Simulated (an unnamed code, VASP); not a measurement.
**Ga2AsP in VASP and in the unnamed code**

INCAR

```
  PREC = Accurate
  ENCUT = 600
  EDIFF = 1E-6
  ISMEAR = 0
  SIGMA = 0.1
  LREAL = False
  LASPH = True
  NELM = 100
  ALGO = Normal
  ISIF = 3
  LWAVE = False
  LCHARG = False
  GGA = PE
  IBRION = 2
  NSW = 90
  EDIFFG = -0.04
```

KPOINTS

```
regular mesh
0
Gamma
  4 4 4
```

The input POSCAR:

```
Ga2AsP
1.0
    3.8547260200      0.0000000000      0.0000000000
    0.0000000000      3.8547260200      0.0000000000
    0.0000000000      0.0000000000      5.4514058200
Ga P As
2 1 1
Direct
    0.5000000000      0.0000000000      0.7500000000
    0.0000000000      0.5000000000      0.2500000000
    0.5000000000      0.5000000000      0.5000000000
    0.0000000000      0.0000000000      0.0000000000
```

Input for the unnamed code:

```yaml
crystal:
  lattice:
    - [3.85472602, 0.0, 0.0]
    - [0.0, 3.85472602, 0.0]
    - [0.0, 0.0, 5.45140582]
  atoms:
    - { symbol: Ga, position: [0.5, 0.0, 0.75] }
    - { symbol: Ga, position: [0.0, 0.5, 0.25] }
    - { symbol: P, position: [0.5, 0.5, 0.5] }
    - { symbol: As, position: [0.0, 0.0, 0.0] }
basis:
  ecutwfc: 420
kpoints:
  mp_grid: { grid: [4, 4, 4] }
hamiltonian:
  xc: pbe
scf:
  occupations: { method: gaussian, width: 0.1 }
  lower_state_search: "off"
output:
  forces: true
  stress: true
  eigenvalues: true
relax:
  adjacent_minimum: "off"
  f_tol: 0.04
  max_steps: 70
  cell: { stress_tol: 0.4 }
```

Alike in both runs: task relaxation of cell and atoms; functional PBE; k mesh 4 × 4 × 4; occupations gaussian, width 0.1 eV; no spin polarisation.

```csv
,VASP,unnamed code
version,VASP 6.6.1,unnamed code
potentials or method,"VASP PAW PBE potentials, release 64 (Ga_d, P, As), cutoff 600 eV","scalar-relativistic, plane waves, PAW"
valence electrons in the cell,36,46
```

|  | VASP | unnamed code | unnamed code less VASP |
| --- | --- | --- | --- |
| gap on the k mesh at the Fermi level, each at its own relaxed structure (eV) | 0.79 | 0.79 | -0.001 |
| relaxed volume (Å³/atom) | 22.27 | 22.24 | -0.022 |
| relaxed length of the cell vector where the two differ most (Å) | 5.586 | 5.574 | -0.0121 |

VASP's potentials hold 36 valence electrons a cell and the unnamed code's 46, so a difference there can come from the potentials and not from the codes.

Time and hardware:

|  | VASP | unnamed code |
| --- | --- | --- |
| wall time | not given | 28 s |
| run on | 1 core | 1 thread |
| processor | Intel Xeon 8259CL | AMD EPYC 7R43 (Zen 3) |
| launch command | `mpirun -np 1 vasp_std > vasp.out` | `dft run input.yaml --threads 1 --pin off --max-ram 2560MiB --backend cpu --events-out ev --progress --plain --runs-dir out` |

Each time is that of a single run on a shared host, so it is rough. The unnamed code's time covers its whole relaxation, of 5 steps. The unnamed code was a development build.
